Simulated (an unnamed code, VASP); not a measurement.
# CuAu in VASP and in the unnamed code

```
CELL_PARAMETERS angstrom
2.80000 0.00000 0.00000
0.00000 2.80000 0.00000
0.00000 0.00000 3.67000
ATOMIC_POSITIONS crystal
Cu 0.50000 0.50000 0.50000
Au 0.00000 0.00000 0.00000
```

Alike in both runs: task relaxation of cell and atoms; functional PBE; k mesh 6 × 6 × 6; occupations gaussian, width 0.1 eV; no spin polarisation.

|  | VASP | unnamed code |
| --- | --- | --- |
| version | VASP 6.6.1 | unnamed code |
| potentials or method | VASP PAW PBE potentials, release 64 (Cu, Au) | scalar-relativistic, plane waves, PAW |
| plane-wave cutoff (eV) | 600 | 420 |
| valence electrons in the cell | 22 | 38 |

The unnamed code gave:

```
gap on the k mesh at the Fermi level, each at its own relaxed structure (eV)  : none
relaxed volume (Å³/atom)                                                      : 14.95
relaxed length of the cell vector where the two differ most in proportion (Å) : 3.138
```

Task: What did VASP give for the same quantities?

Result: gap on the k mesh at the Fermi level, each at its own relaxed structure (eV): none; relaxed volume (Å³/atom): 14.98; relaxed length of the cell vector where the two differ most in proportion (Å): 3.091.

A gap of «none» marks a metal or a gap that the smearing closes. VASP's potentials hold 22 valence electrons a cell and the unnamed code's 38, so a difference there can come from the potentials and not from the codes.

The k mesh is coarse, so the values compare programs but aren't converged. Neither program's run includes spin-orbit coupling.

Time and hardware:

|  | VASP | unnamed code |
| --- | --- | --- |
| wall time | not given | 20 s |
| run on | 1 core | 1 thread |
| processor | Intel Xeon 6975P-C (Granite Rapids) | Arm Neoverse V2 |
| launch command | `mpirun -np 1 vasp_std > vasp.out` | `dft run input.yaml --threads 1 --pin off --max-ram 2560MiB --backend cpu --events-out ev --progress --plain --runs-dir out` |

Each time is that of a single run on a shared host, so it is rough. The unnamed code's time covers its whole relaxation, of 11 steps. The unnamed code was a development build.
